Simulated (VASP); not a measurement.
Write the native input for VASP 6.6.1 that does the following.

- Task: single point
- Functional: LDA
- Potentials or basis: VASP PAW LDA potentials, release 64 (Zr_sv, Se)
- Cutoff: 500 eV
- k mesh: 4 × 6 × 2
- Occupations: gaussian, width 0.1 eV
- Spin: no spin polarisation
- Dipole correction: no
- Further INCAR settings: ALGO = Normal; EDIFF = 1e-06; NBANDS = 40

The structure of ZrSe3 lies in POSCAR:

```
ZrSe3
1.0
    5.4109000000      0.0000000000      0.0000000000
    0.0000000000      3.7488000000      0.0000000000
   -1.2294209091      0.0000000000      9.3636349901
Zr Se
2 6
Direct
    0.2850000000      0.2500000000      0.6560000000
    0.7150000000      0.7500000000      0.3440000000
    0.7620000000      0.2500000000      0.5540000000
    0.2380000000      0.7500000000      0.4460000000
    0.4560000000      0.2500000000      0.1740000000
    0.5440000000      0.7500000000      0.8260000000
    0.8880000000      0.2500000000      0.1690000000
    0.1120000000      0.7500000000      0.8310000000
```

The input as run:

INCAR

```
SYSTEM = ZrSe3
PREC = Accurate
ENCUT = 500
EDIFF = 1E-6
ISMEAR = 0
SIGMA = 0.1
LREAL = .FALSE.
LASPH = .TRUE.
NELM = 120
ALGO = Normal
ISIF = 2
LWAVE = .FALSE.
LCHARG = .FALSE.
NBANDS = 40
GGA_COMPAT = .FALSE.
```

KPOINTS

```
Automatic mesh
0
G
  4 6 2
  0 0 0
```

Potentials or basis: VASP PAW LDA potentials, release 64 (Zr_sv, Se).

Run with:

```console
$ cat potpaw_LDA.64/Zr_sv/POTCAR potpaw_LDA.64/Se/POTCAR > POTCAR
$ mpirun -np 1 vasp_std > vasp.out
```

Results of the run:

```json
{
 "Pressure": "-2.1 GPa",
 "Largest force": "0.231 eV/Å",
 "Band gap on the k mesh": "0.30 eV (least direct gap 0.58 eV)"
}
```

It took 4 min on 1 thread of Intel(R) Xeon(R) Processor (Emerald Rapids) (shared host), peak memory 0.3 GiB.
